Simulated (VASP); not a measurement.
Set up this calculation in VASP 6.6.1, as the native input.

```yaml
Task: single point
Functional: PBEsol
Potentials_or_basis: VASP PAW PBE potentials, release 64 (Zn, Be, O)
Cutoff: 520 eV
k_mesh: 6 × 6 × 1
Occupations: fermi-dirac, width 0.05 eV
Spin: no spin polarisation
Dipole_correction: no
Further_INCAR_settings: ALGO = Normal; EDIFF = 1e-06; NBANDS = 66
```

The structure of BeZnO2 (an interface model) lies in POSCAR:

```
BeZnO2
1.0
    2.6928475517      0.0000000000      0.0000000000
   -1.3464237758      2.3320743883      0.0000000000
    0.0000000000      0.0000000000     20.6720961495
Zn Be O
4 4 8
Direct
    0.6666670000      0.3333330000      0.1548940000
    0.6666670000      0.3333330000      0.4421530000
    0.3333330000      0.6666670000      0.2985330000
    0.3333330000      0.6666670000      0.5860380000
    0.6666670000      0.3333330000      0.7072030000
    0.6666670000      0.3333330000      0.9196400000
    0.3333330000      0.6666670000      0.8134840000
    0.3333330000      0.6666670000      0.0255520000
    0.3333330000      0.6666670000      0.1023990000
    0.3333330000      0.6666670000      0.3892840000
    0.3333330000      0.6666670000      0.6795080000
    0.3333330000      0.6666670000      0.8909990000
    0.6666670000      0.3333330000      0.2455650000
    0.6666670000      0.3333330000      0.5333670000
    0.6666670000      0.3333330000      0.7848910000
    0.6666670000      0.3333330000      0.9971640000
```

The input as run:

INCAR

```
ALGO = Normal
EDIFF = 1E-6
ENCUT = 520
GGA = PS
GGA_COMPAT = False
ISIF = 2
ISMEAR = -1
LASPH = True
LCHARG = True
LELF = True
LREAL = False
LVHAR = True
LWAVE = False
NBANDS = 66
NELM = 120
PREC = Accurate
SIGMA = 0.05
```

KPOINTS

```
k-points
0
Gamma
  6 6 1
```

Potentials or basis: VASP PAW PBE potentials, release 64 (Zn, Be, O).

The run is started by

```console
$ cat potpaw_PBE.64/Zn/POTCAR potpaw_PBE.64/Be/POTCAR potpaw_PBE.64/O/POTCAR > POTCAR
$ mpirun -np 1 vasp_std > vasp.out
```

Results of the run:

The pressure is 21.7 GPa. The largest force is 0.137 eV/Å. The band gap on the k mesh is zero (filled and empty bands touch).

Caveat: the k points lie up to 0.45 Å⁻¹ apart; the PAW data sets were made with another functional, which shifts forces and pressure a little.

Run time: 2.5 min on 1 thread of Intel Xeon 8481C, with other jobs on the host, peak memory 0.25 GiB.
